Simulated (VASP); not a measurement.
# W in VASP: single point with PBEsol

Aim: the single point of W with PBEsol.

All numbers are computed with VASP 6.6.1; they aren't measurements. Logs are shortened: lines on timing, memory, paths and dates and some standing lists are left out, and cuts for length are marked.

## Step 1: The cell of the first run

The cell holds a slab with vacuum, 7 atoms: a = 5.231 Å, b = 3.154 Å, c = 21.985 Å, α = 90.00°, β = 90.00°, γ = 72.45°.

## Step 2: Single point, PBEsol

File INCAR:

```
SYSTEM = W
ALGO     = Normal         ! electronic algorithm
DIPOL    = 0.5 0.5 0.500
EDIFF    = 1E-7           ! SCF threshold, eV
ENCUT    = 520            ! plane-wave cutoff, eV
GGA      = PS             ! functional
IDIPOL   = 3            
ISIF     = 2              ! what is computed and relaxed
ISMEAR   = 1              ! smearing method
LASPH    = .TRUE.         ! aspherical terms in the spheres
LCHARG   = .TRUE.         ! write CHGCAR
LDIPOL   = .TRUE.       
LELF     = .TRUE.         ! ELF
LREAL    = .FALSE.        ! projectors in reciprocal space
LVACPOTAV= .TRUE.       
LVHAR    = .TRUE.       
LWAVE    = .FALSE.        ! write WAVECAR
NBANDS   = 58             ! bands
NELM     = 60             ! most SCF steps
PREC     = Accurate       ! precision mode
SIGMA    = 0.1            ! smearing width, eV
```

File KPOINTS:

```
k-points
0
G
  11 11 1
  0 0 0
```

File POSCAR:

```
W
1.0
    5.2310644330      0.0000000000      0.0000000000
    0.9511026240      3.0076505810      0.0000000000
    0.0000000000      0.0000000000     21.9851490870
W
7
Direct
    0.0000000000      0.0000000000      0.3638819991
    0.4000000000      0.3000000000      0.4092546661
    0.8000000000      0.6000000000      0.4546273330
    0.2000000000      0.9000000000      0.5000000000
    0.6000000000      0.2000000000      0.5453726670
    0.0000000000      0.5000000000      0.5907453339
    0.4000000000      0.8000000000      0.6361180009
```

Potentials or basis: VASP PAW PBE potentials, release 64 (W_sv).

Started as:

```sh
cat potpaw_PBE.64/W_sv/POTCAR > POTCAR
mpirun -np 1 vasp_std > vasp.out
```

OUTCAR:

```text
SYSTEM = W
   EDIFF = 1E-7
   ENCUT = 520
   GGA = PS
   ISIF = 2
   ISMEAR = 1
   LASPH = .TRUE.
   LREAL = .FALSE.
   NELM = 60
   PREC = Accurate

 ion  position               nearest neighbor table
   1  0.000  0.000  0.364-   3 2.73   3 2.73   2 2.73   2 2.73   4 3.15   2 3.15
   2  0.400  0.300  0.409-   4 2.73   3 2.73   4 2.73   3 2.73   1 2.73   1 2.73   3 3.15   5 3.15
                             1 3.15
   3  0.800  0.600  0.455-   1 2.73   2 2.73   1 2.73   2 2.73   4 2.73   4 2.73   5 2.73   5 2.73
                             2 3.15   6 3.15   4 3.15
   4  0.200  0.900  0.500-   2 2.73   6 2.73   2 2.73   6 2.73   5 2.73   3 2.73   5 2.73   3 2.73
                             7 3.15   1 3.15   3 3.15   5 3.15
   5  0.600  0.200  0.545-   7 2.73   6 2.73   7 2.73   6 2.73   4 2.73   4 2.73   3 2.73   3 2.73
                             6 3.15   2 3.15   4 3.15
   6  0.000  0.500  0.591-   4 2.73   5 2.73   4 2.73   5 2.73   7 2.73   7 2.73   5 3.15   3 3.15
                             7 3.15
   7  0.400  0.800  0.636-   5 2.73   5 2.73   6 2.73   6 2.73   4 3.15   6 3.15

  LATTYP: Found a base centered orthorhombic cell.
 ALAT       =     3.1544505415
 B/A-ratio  =     3.1622776603
 C/A-ratio  =     6.9695653166

  Lattice vectors:

 A1 = (  -5.2310644330,   0.0000000000,   0.0000000000)
 A2 = (   4.2799618090,  -3.0076505810,   0.0000000000)
 A3 = (   0.0000000000,   0.0000000000,  21.9851490870)

Analysis of symmetry for initial positions (statically):
=====================================================================
 Subroutine PRICEL returns:
 Original cell was already a primitive cell.

 Routine SETGRP: Setting up the symmetry group for a
 base centered orthorhombic supercell.

 Subroutine GETGRP returns: Found  4 space group operations
 (whereof  2 operations were pure point group operations)
 out of a pool of  8 trial point group operations.

The static configuration has the point symmetry C_1h.
 The point group associated with its full space group is C_2h.

Analysis of symmetry for dynamics (positions and initial velocities):
=====================================================================
 Subroutine PRICEL returns:
 Original cell was already a primitive cell.

 Routine SETGRP: Setting up the symmetry group for a
 base centered orthorhombic supercell.

 Subroutine GETGRP returns: Found  4 space group operations
 (whereof  2 operations were pure point group operations)
 out of a pool of  8 trial point group operations.

The dynamic configuration has the point symmetry C_1h.
 The point group associated with its full space group is C_2h.

 Subroutine INISYM returns: Found  4 space group operations
 (whereof  2 operations are pure point group operations),
 and found     1 'primitive' translations

----------------------------------------------------------------------------------------

                                     Primitive cell

  volume of cell :     345.8971

  direct lattice vectors                    reciprocal lattice vectors
     5.231064433  0.000000000  0.000000000     0.191165682 -0.060451897  0.000000000
     0.951102624  3.007650581  0.000000000     0.000000000  0.332485431  0.000000000
     0.000000000  0.000000000 21.985149087     0.000000000  0.000000000  0.045485250

  length of vectors
     5.231064433  3.154450541 21.985149087     0.200496259  0.332485431  0.045485250

  position of ions in fractional coordinates (direct lattice)
     0.000000000  0.000000000  0.363881999
     0.400000000  0.300000000  0.409254666
     0.800000000  0.600000000  0.454627333
     0.200000000  0.900000000  0.500000000
     0.600000000  0.200000000  0.545372667
     0.000000000  0.500000000  0.590745334
     0.400000000  0.800000000  0.636118001

  ion indices of the primitive-cell ions
   primitive index   ion index
                 1           1
                 2           2
                 3           3
                 4           4
                 5           5
                 6           6
                 7           7

----------------------------------------------------------------------------------------

 KPOINTS: k-points

Automatic generation of k-mesh.
 Grid dimensions read from file:
 generate k-points for:   11   11    1

 Generating k-lattice:

  Cartesian coordinates                     Fractional coordinates (reciprocal lattice)
     0.017378698 -0.005495627  0.000000000     0.090909091  0.000000000  0.000000000
     0.000000000  0.030225948  0.000000000     0.000000000  0.090909091  0.000000000
     0.000000000  0.000000000  0.045485250     0.000000000  0.000000000  1.000000000

  Length of vectors
     0.018226933  0.030225948  0.045485250

  Shift w.r.t. Gamma in fractional coordinates (k-lattice)
     0.000000000  0.000000000  0.000000000

 Subroutine IBZKPT returns following result:
 ===========================================

 Found     36 irreducible k-points:

 Following reciprocal coordinates:
            Coordinates               Weight
  0.000000  0.000000  0.000000      1.000000
  0.090909 -0.000000  0.000000      2.000000
  0.181818  0.000000  0.000000      2.000000
  0.272727 -0.000000  0.000000      2.000000
  0.363636 -0.000000  0.000000      2.000000
  0.454545  0.000000  0.000000      2.000000
[... 16 lines left out ...]
 -0.454545  0.272727  0.000000      4.000000
 -0.363636  0.272727  0.000000      2.000000
 [... further k-points ...]
   k-points           NKPTS =     36   k-points in BZ     NKDIM =     36   number of bands    NBANDS=     58
   number of dos      NEDOS =    301   number of ions     NIONS =      7
   total plane-waves  NPLWV = 161280
   dimension x,y,z NGX =    40 NGY =   24 NGZ =  168
   dimension x,y,z NGXF=    80 NGYF=   48 NGZF=  336
   ions per type =               7
   NGX,Y,Z   is equivalent  to a cutoff of  12.71, 12.65, 12.70 a.u.
   NGXF,Y,Z  is equivalent  to a cutoff of  25.42, 25.30, 25.41 a.u.
 SYSTEM =  W
   PREC   = accura    normal or accurate (medium, high low for compatibility)
   ISTART =      0    job   : 0-new  1-cont  2-samecut
   ICHARG =      2    charge: 1-file 2-atom 10-const
   ISPIN  =      1    spin polarized calculation?
   LNONCOLLINEAR =      F non collinear calculations
   LSORBIT =      F    spin-orbit coupling
   LASPH  =      T    aspherical Exc in radial PAW
   ENCUT  =  520.0 eV  38.22 Ry    6.18 a.u.   9.73  5.87 40.88*2*pi/ulx,y,z
   NELM   =     60;   NELMIN=  2; NELMDL= -5     # of ELM steps
   EDIFF  = 0.1E-06   stopping-criterion for ELM
   LREAL  =      F    real-space projection
   EDIFFG = 0.1E-05   stopping-criterion for IOM
   NSW    =      0    number of steps for IOM
   IBRION =     -1    ionic relax: 0-MD 1-quasi-New 2-CG
   NFREE  =      0    steps in history (QN), initial steepest desc. (CG)
   ISIF   =      2    stress and relaxation
   ISYM   =      2    0-nonsym 1-usesym 2-fastsym
   POTIM  = 0.5000    time-step for ionic-motion
   TEBEG  =    0.0;   TEEND  =   0.0 temperature during run
   PSTRESS=    0.0 pullay stress
   NELECT =      98.0000    total number of electrons
   NUPDOWN=      -1.0000    fix difference up-down
   EMIN   =  10.00;   EMAX   =-10.00  energy-range for DOS
   EFERMI =   0.00;   METHOD = LEGACY
   ISMEAR =     1;   SIGMA  =   0.10  broadening in eV -4-tet -1-fermi 0-gaus
   EFERMI_NEDOS =   21; number of points for ismear=-14 and -15
   IALGO  =     38    algorithm
   IMIX   =      4    mixing-type and parameters
     AMIX     =   0.40;   BMIX     =  1.00
     AMIX_MAG =   1.60;   BMIX_MAG =  1.00
  volume/ion in A,a.u.               =      49.41       333.46
  Fermi-wavevector in a.u.,A,eV,Ry     =   1.075230  2.031889 15.729951  1.156119
  Thomas-Fermi vector in A             =   2.211080
   LORBIT       =      0    0 simple, 1 ext, 2 COOP (PROOUT), +10 PAW based schemes
   GGA     = PS    functional components
   LHFCALC =     F    Hartree Fock is set to
   AEXX    =    0.0000 exact exchange contribution
   IVDW    =     0    specifies the selected vdW correction
   LEPSILON=     F    determine dielectric tensor
   LRPA    =     F    only Hartree local field effects (RPA)
 non-spin polarized calculation
 Methfessel and Paxton  Order N= 1 SIGMA  =   0.10
  energy-cutoff  :      520.00
  volume of cell :      345.90
 maximum number of plane-waves:      9358
   NGX = 19   NGY = 11   NGZ = 81

 dipolmoment           0.000000      0.000000     -0.000000 electrons x Angstroem

 number of electron      97.9999997 magnetization

 dipolmoment           0.000000      0.000000      0.000000 electrons x Angstroem

 Free energy of the ion-electron system (eV)
  ---------------------------------------------------
  ext. energy  EPLUGINS =         0.00000000
  ---------------------------------------------------
  free energy    TOTEN  =       -87.96581293 eV

  energy without entropy =      -87.96774712  energy(sigma->0) =      -87.96645766

 E-fermi :   0.8277     XC(G=0):  -5.5350

 val. band max:        0.8199594231   @ k =  -0.4545   0.3636   0.0000
 cond. band min:       0.8285513235   @ k =   0.2727   0.1818   0.0000
 fundamental gap:      0.0085919004
 Fermi energy:         0.8276562304

 k-point     1 :       0.0000    0.0000    0.0000
  band No.  band energies     occupation
      1     -73.2545      2.00000
      2     -73.2431      2.00000
      3     -73.1904      2.00000
      4     -73.1066      2.00000
      5     -73.0799      2.00000
      6     -73.0493      2.00000
[... 50 lines left out ...]
     57       2.2299     -0.00000
     58       2.3183     -0.00000

 k-point     2 :       0.0909   -0.0000    0.0000
  band No.  band energies     occupation
      1     -73.2536      2.00000
      2     -73.2428      2.00000
      3     -73.1899      2.00000
      4     -73.1077      2.00000
      5     -73.0820      2.00000
      6     -73.0498      2.00000
[... 50 lines left out ...]
     57       2.3171     -0.00000
     58       2.3234     -0.00000
[... 1279 lines left out ...]
     57       3.0541      0.00000
     58       3.0905      0.00000

 k-point    24 :      -0.3636    0.2727    0.0000
  band No.  band energies     occupation
      1     -73.2293      2.00000
      2     -73.2284      2.00000
      3     -73.1655      2.00000
      4     -73.1117      2.00000
      5     -73.0981      2.00000
      6     -73.0503      2.00000
[... 50 lines left out ...]
     57       3.0787      0.00000
     58       3.0939      0.00000

 [... further k-points ...]

------------------------ aborting loop because EDIFF is reached ----------------------------------------

  FORCE on cell =-STRESS in cart. coord.  units (eV):
  Direction    XX          YY          ZZ          XY          YZ          ZX
  --------------------------------------------------------------------------------------
  -------------------------------------------------------------------------------------
  Total      -13.9961030    -14.9026203     -9.5619335     -0.3185177      0.0688863     -0.2178339
  in kB      -64.8292278    -69.0281690    -44.2903833     -1.4753575      0.3190779     -1.0089956
  external PRESSURE =     -59.3825934 kB  Pullay stress =       0.0000000 kB

 VOLUME and BASIS-vectors are now :
 -----------------------------------------------------------------------------
  energy-cutoff  :      520.00
  volume of cell :      345.90
      direct lattice vectors                 reciprocal lattice vectors
     5.231064433  0.000000000  0.000000000     0.191165682 -0.060451897  0.000000000
     0.951102624  3.007650581  0.000000000     0.000000000  0.332485431  0.000000000
     0.000000000  0.000000000 21.985149087     0.000000000  0.000000000  0.045485250

 POSITION                                       TOTAL-FORCE (eV/Angst)
 -----------------------------------------------------------------------------------
      0.00000      0.00000      8.00000         0.507027     -0.160336      2.463221
      2.37776      0.90230      8.99752        -0.576099      0.182178     -0.716661
      4.75551      1.80459      9.99505        -0.259720      0.082131     -1.203009
      1.90221      2.70689     10.99257         0.000000      0.000000     -0.000000
      3.32886      0.60153     11.99010         0.259720     -0.082131      1.203009
      0.47555      1.50383     12.98762         0.576099     -0.182178      0.716661
      2.85331      2.40612     13.98515        -0.507027      0.160336     -2.463221
 -----------------------------------------------------------------------------------
    total drift:                                0.000001      0.000000      0.000019

  FREE ENERGIE OF THE ION-ELECTRON SYSTEM (eV)
  ---------------------------------------------------
  free  energy   TOTEN  =       -87.9658129295 eV

  energy  without entropy=      -87.9677471206  energy(sigma->0) =      -87.96645766

 vacuum level on the upper side and lower side of the slab         4.988         4.988
```

Run time: 23 min. Hardware: 1 thread of Intel Xeon 8481C, shared host; peak memory 0.74 GiB.

Results:

| Property | Result |
| --- | --- |
| Free energy | -87.9658 eV |
| Largest force | 2.520 eV/Å |
| Band gap on the k mesh | zero (bands 49 and 50 overlap by 0.68 eV) |

Forces on the atoms (eV/Å):
```
W    0.507 -0.160  2.463
W   -0.576  0.182 -0.717
W   -0.260  0.082 -1.203
W    0.000  0.000  0.000
W    0.260 -0.082  1.203
W    0.576 -0.182  0.717
W   -0.507  0.160 -2.463
```

Levels at points of the mesh, in eV from the Fermi level:
| k point | band 45 | band 46 | band 47 | band 48 | band 49 | band 50 | band 51 | band 52 | band 53 | band 54 |
| --- | --- | --- | --- | --- | --- | --- | --- | --- | --- | --- |
| (0.00, 0.00, 0.00) | -0.88 | -0.65 | -0.59 | -0.46 | -0.46 | -0.08 | 0.19 | 0.26 | 0.41 | 0.89 |

Caveat: the PAW data sets were made with another functional, which shifts forces and pressure a little; spin-orbit coupling is left out, which moves the levels of the heavy elements.
